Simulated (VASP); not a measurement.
# CaO (Fm-3m) in VASP: further runs

Runs on CaO. Level: LDA. Tasks: elastic constants.

All numbers are computed with VASP 6.6.1; they aren't measurements. Logs are shortened: lines on timing, memory, paths and dates and some standing lists are left out, and cuts for length are marked.

## (1) The cell of the first run

The structure is cubic, space group Fm-3m (No. 225). Conventional cell: a = 4.696 Å, b = 4.696 Å, c = 4.696 Å, α = 90.00°, β = 90.00°, γ = 90.00°. Ca (site symmetry m-3m) has 6 O at 2.35 Å within 3.1 Å. Within 3.1 Å of O (site symmetry m-3m) lie 6 Ca at 2.35 Å.

## (2) Elastic constants, LDA

Contents of INCAR:

```
PREC = Accurate
ENCUT = 600
EDIFF = 1E-8
ISMEAR = 0
SIGMA = 0.01
LREAL = False
LASPH = True
NELM = 80
ALGO = Normal
ISIF = 3
LWAVE = False
LCHARG = True
GGA = CA
IBRION = 6
NFREE = 2
POTIM = 0.015
NSW = 1
```

Contents of KPOINTS:

```
regular mesh
0
Gamma
  8 8 8
```

Contents of POSCAR:

```
CaO
1.0
    0.0000000000      2.3482070499      2.3482070499
    2.3482070499      0.0000000000      2.3482070499
    2.3482070499      2.3482070499      0.0000000000
Ca O
1 1
Direct
    0.0000000000      0.0000000000      0.0000000000
    0.5000000000      0.5000000000      0.5000000000
```

Potentials or basis: VASP PAW LDA potentials, release 64 (Ca_sv, O).

Launch:

```
$ cat potpaw_LDA.64/Ca_sv/POTCAR potpaw_LDA.64/O/POTCAR > POTCAR
$ mpirun -np 1 vasp_std > vasp.out
```

OUTCAR:

```text
PREC = Accurate
   ENCUT = 600
   EDIFF = 1E-8
   ISMEAR = 0
   LREAL = False
   LASPH = True
   NELM = 80
   ISIF = 3
   GGA = CA
   IBRION = 6
   NFREE = 2
   POTIM = 0.015
   NSW = 1

 ion  position               nearest neighbor table
   1  0.000  0.000  0.000-   2 2.35   2 2.35   2 2.35   2 2.35   2 2.35   2 2.35
   2  0.500  0.500  0.500-   1 2.35   1 2.35   1 2.35   1 2.35   1 2.35   1 2.35

  LATTYP: Found a face centered cubic cell.
 ALAT       =     4.6964140998

  Lattice vectors:

 A1 = (   0.0000000000,   2.3482070499,   2.3482070499)
 A2 = (   2.3482070499,   0.0000000000,   2.3482070499)
 A3 = (   2.3482070499,   2.3482070499,   0.0000000000)

Analysis of symmetry for initial positions (statically):
=====================================================================
 Subroutine PRICEL returns:
 Original cell was already a primitive cell.

 Routine SETGRP: Setting up the symmetry group for a
 face centered cubic supercell.

 Subroutine GETGRP returns: Found 48 space group operations
 (whereof 48 operations were pure point group operations)
 out of a pool of 48 trial point group operations.

The static configuration has the point symmetry O_h .

Analysis of symmetry for dynamics (positions and initial velocities):
=====================================================================
 Subroutine PRICEL returns:
 Original cell was already a primitive cell.

 Routine SETGRP: Setting up the symmetry group for a
 face centered cubic supercell.

 Subroutine GETGRP returns: Found 48 space group operations
 (whereof 48 operations were pure point group operations)
 out of a pool of 48 trial point group operations.

The dynamic configuration has the point symmetry O_h .

 Subroutine INISYM returns: Found 48 space group operations
 (whereof 48 operations are pure point group operations),
[... 693 lines left out ...]
      3     -15.6713      2.00000
      4     -15.5173      2.00000
      5     -11.7171      2.00000
      6       0.2168      2.00000
      7       1.2126      2.00000
      8       1.2511      2.00000
      9       9.3365      0.00000
     10       9.4113      0.00000
     11      11.5572      0.00000
     12      11.8800      0.00000

 [... further k-points ...]

------------------------ aborting loop because EDIFF is reached ----------------------------------------

  FORCE on cell =-STRESS in cart. coord.  units (eV):
  Direction    XX          YY          ZZ          XY          YZ          ZX
  --------------------------------------------------------------------------------------
  -------------------------------------------------------------------------------------
  Total        0.3016219      0.2940352      0.2940352      0.0000000      0.0000000      0.0000000
  in kB       18.6609744     18.1915928     18.1915928      0.0000000      0.0000000      0.0000000
  external PRESSURE =      18.3480533 kB  Pullay stress =       0.0000000 kB
[... 17 lines left out ...]
  FREE ENERGIE OF THE ION-ELECTRON SYSTEM (eV)
  ---------------------------------------------------
  free  energy   TOTEN  =       -14.2207046996 eV

  energy  without entropy=      -14.2207046996  energy(sigma->0) =      -14.22070470

 INTERNAL STRAIN TENSORS FROM STRAINED CELLS
 ============================================

 INTERNAL STRAIN TENSOR FOR ION    1 for displacements in x,y,z  (eV/Angst):
          X           Y           Z          XY          YZ          ZX
  --------------------------------------------------------------------------------
  x     0.00000     0.00000    -0.00000    -0.00000    -0.00000     0.00000
  y     0.00000    -0.00000     0.00000     0.00000    -0.00000    -0.00000
  z    -0.00000    -0.00000     0.00000    -0.00000    -0.00000     0.00000

 INTERNAL STRAIN TENSORS FROM DISPLACED ATOMS
 ============================================

 INTERNAL STRAIN TENSOR FOR ION    1 for displacements in x,y,z  (eV/Angst):
          X           Y           Z          XY          YZ          ZX
  --------------------------------------------------------------------------------
  x     0.00000     0.00000     0.00000     0.00000     0.00000     0.00000
  y     0.00000     0.00000     0.00000     0.00000     0.00000     0.00000
  z     0.00000     0.00000     0.00000     0.00000     0.00000     0.00000

 INTERNAL STRAIN TENSOR FOR ION    2 for displacements in x,y,z  (eV/Angst):
          X           Y           Z          XY          YZ          ZX
  --------------------------------------------------------------------------------
  x     0.00000     0.00000     0.00000     0.00000     0.00000     0.00000
  y     0.00000     0.00000     0.00000     0.00000     0.00000     0.00000
  z     0.00000     0.00000     0.00000     0.00000     0.00000     0.00000

 Eigenvectors and eigenvalues of the dynamical matrix
 ----------------------------------------------------

   1 f  =    9.122646 THz    57.319275 2PiTHz  304.298716 cm-1    37.728215 meV
             X         Y         Z           dx          dy          dz
      0.000000  0.000000  0.000000     0.000000    0.534359    0.000000
      2.348207  2.348207  2.348207     0.000000   -0.845257    0.000000
[... 21 lines left out ...]
   6 f/i=    0.002254 THz     0.014161 2PiTHz    0.075177 cm-1     0.009321 meV
             X         Y         Z           dx          dy          dz
      0.000000  0.000000  0.000000     0.000000    0.000000    0.845257
      2.348207  2.348207  2.348207     0.000000    0.000000    0.534359

--------------------------------------------------------------------------------------------------------

 ELASTIC MODULI CONTR FROM IONIC RELAXATION (kBar)
 Direction    XX          YY          ZZ          XY          YZ          ZX
 --------------------------------------------------------------------------------
 XX           0.0000      0.0000      0.0000      0.0000      0.0000      0.0000
 YY           0.0000      0.0000      0.0000      0.0000      0.0000      0.0000
 ZZ           0.0000      0.0000      0.0000      0.0000      0.0000      0.0000
 XY           0.0000      0.0000      0.0000      0.0000      0.0000      0.0000
 YZ           0.0000      0.0000      0.0000      0.0000      0.0000      0.0000
 ZX           0.0000      0.0000      0.0000      0.0000      0.0000      0.0000
 --------------------------------------------------------------------------------

 TOTAL ELASTIC MODULI (kBar)
 Direction    XX          YY          ZZ          XY          YZ          ZX
 --------------------------------------------------------------------------------
 XX        2784.0853    629.3384    629.3384     -0.0000      0.0000      0.0000
 YY         629.3384   2784.0853    629.3384     -0.0000      0.0000      0.0000
 ZZ         629.3384    629.3384   2784.0853      0.0000     -0.0000     -0.0000
 XY          -0.0000     -0.0000      0.0000    790.1025      0.0000      0.0000
 YZ           0.0000      0.0000     -0.0000      0.0000    790.1025      0.0000
 ZX           0.0000      0.0000     -0.0000      0.0000      0.0000    790.1025
 --------------------------------------------------------------------------------
```

OSZICAR:

```text
N       E                     dE             d eps       ncg     rms          rms(c)
DAV:   1     0.141409792932E+03    0.14141E+03   -0.95657E+03   696   0.153E+03
DAV:   2    -0.950470572193E+01   -0.15091E+03   -0.14130E+03   820   0.357E+02
DAV:   3    -0.157205095759E+02   -0.62158E+01   -0.61659E+01   872   0.768E+01
[... 188 lines left out ...]
DAV:   4    -0.142207075994E+02    0.59217E-04   -0.32400E-04  1760   0.175E-01    0.212E-02
DAV:   5    -0.142207061910E+02    0.14085E-05   -0.25647E-05  1572   0.502E-02    0.135E-02
DAV:   6    -0.142207048356E+02    0.13554E-05   -0.43380E-06  1756   0.229E-02    0.269E-03
DAV:   7    -0.142207047019E+02    0.13373E-06   -0.98417E-07  1740   0.944E-03    0.109E-03
DAV:   8    -0.142207046996E+02    0.22530E-08   -0.55738E-08  1788   0.305E-03
  17 F= -.14220705E+02 E0= -.14220705E+02  d E =-.137089E-12
```

Run time: 4.7 min. Hardware: 1 thread of Oxide Virtual Turin-like, shared host; peak memory 0.21 GiB.

What came out:

| Item | Value |
| --- | --- |
| Elastic constants C11, C12, C44 | 280, 65, 79 GPa |
| Voigt bulk modulus | 137 GPa |
| Highest phonon frequency at Γ, LO-TO splitting left out | 304 cm⁻¹ |

Phonon frequencies in cm⁻¹ (negative: imaginary):
| q point | frequencies |
| --- | --- |
| (0.000, 0.000, 0.000) | 0 0 0 304 304 304 |

Elastic tensor in Voigt notation (GPa, in the Cartesian axes of the cell as first typed):
```
280  65  65   0   0   0
 65 280  65   0   0   0
 65  65 280   0   0   0
  0   0   0  79   0   0
  0   0   0   0  79   0
  0   0   0   0   0  79
```

Clamped-ion elastic tensor (GPa):
```
280  65  65   0   0   0
 65 280  65   0   0   0
 65  65 280   0   0   0
  0   0   0  79   0   0
  0   0   0   0  79   0
  0   0   0   0   0  79
```

Note on the elastic constants: the cell is under a pressure of 1.8 GPa, the mean of the first three numbers on OUTCAR's first "in kB" line. That line isn't among those quoted here. VASP's IBRION = 6 tables leave the pressure out of the nine constants of the upper-left block (C11, C12, …, C33). This is a convention, and it matters only for a stressed cell: the moduli and the test of stability need the slopes of stress against strain, which include it. So 1.8 GPa was added to those nine, and the others, such as C44, are unchanged. That makes C11 280 GPa in place of 278, and the Voigt bulk modulus 137 GPa in place of 135. The table in the OUTCAR excerpt is as VASP printed it.

Caveat: the cell is under stress, which shifts elastic constants.

(Part 1 of 2 ends here.)
